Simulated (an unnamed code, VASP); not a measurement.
## Two plane-wave programs on TaN

INCAR

```
SYSTEM = TaN
PREC = Accurate
ENCUT = 520
EDIFF = 1E-7
ISMEAR = 0
SIGMA = 0.15
LREAL = .FALSE.
LASPH = .TRUE.
NELM = 80
ALGO = Normal
ISIF = 2
LWAVE = .FALSE.
LCHARG = .FALSE.
GGA = PS
NBANDS = 24
```

File KPOINTS:

```
regular mesh
0
G
  18 18 8
  0 0 0
```

POSCAR

```
TaN
1.0
    3.1144579936      0.0000000000      0.0000000000
   -1.5572289968      2.6971997415      0.0000000000
    0.0000000000      0.0000000000      6.8106967404
Ta N
2 2
Direct
    0.3333333333      0.6666666667      0.0301041378
    0.6666666667      0.3333333333      0.5301041378
    0.3333333333      0.6666666667      0.3548958622
    0.6666666667      0.3333333333      0.8548958622
```

Input for the unnamed code:

```yaml
crystal:
  lattice:
    - [3.1144579936, 0.0, 0.0]
    - [-1.5572289968, 2.6971997415, 0.0]
    - [0.0, 0.0, 6.8106967404]
  atoms:
    - { symbol: Ta, position: [0.3333333333, 0.6666666667, 0.0301041378] }
    - { symbol: Ta, position: [0.6666666667, 0.3333333333, 0.5301041378] }
    - { symbol: "N", position: [0.3333333333, 0.6666666667, 0.3548958622] }
    - { symbol: "N", position: [0.6666666667, 0.3333333333, 0.8548958622] }
basis:
  ecutwfc: 520.0
kpoints:
  mp_grid: { grid: [18, 18, 8] }
hamiltonian:
  xc: pbesol
  pseudopotentials: { kind: paw, paw: { folder: soft_1 } }
scf:
  occupations: { method: gaussian, width: 0.15 }
output:
  forces: true
  stress: true
  eigenvalues: true
```

Alike in both runs: task single point; functional PBEsol; k mesh 18 × 18 × 8; occupations gaussian, width 0.15 eV; no spin polarisation.

|  | VASP | unnamed code |
| --- | --- | --- |
| version | VASP 6.6.1 | unnamed code |
| potentials or method | VASP PAW PBE potentials, release 64 (Ta_pv, N) | scalar-relativistic, plane waves, PAW |
| plane-wave cutoff (eV) | 520 | 520 |
| valence electrons in the cell | 32 | 36 |

```tsv
	VASP	unnamed code	unnamed code less VASP
gap on the k mesh at the Fermi level (eV)	0.04	0.05	+0.007
least direct gap on the mesh (eV)	0.39	0.38	-0.004
pressure (GPa)	-26.1	-26.5	-0.37
traceless stress, the component that is largest in VASP (GPa)	-25.72	-25.84	-0.122
rms of the force components (eV/Å)	0.422	0.411	-0.0114
```

VASP's potentials were made for PBE, not for PBEsol, and the unnamed code warns of the same on its side. Atom by atom the forces differ by 0.011 eV/Å (rms over components). VASP's potentials hold 32 valence electrons a cell and the unnamed code's 36, so a difference there can come from the potentials and not from the codes.

Neither program's run includes spin-orbit coupling.

Cost of the runs:

- unnamed code: 23 s of wall time on 2 threads of an Arm Neoverse N1, started by `dft run input.yaml --threads 2 --pin off --max-ram 4096MiB --backend cpu --events-out ev --progress --plain --runs-dir out`.

Each time is that of a single run on a shared host, so it is rough. A run may also have computed things that aren't shown. The unnamed code was a development build. These times show the scale of the cost.
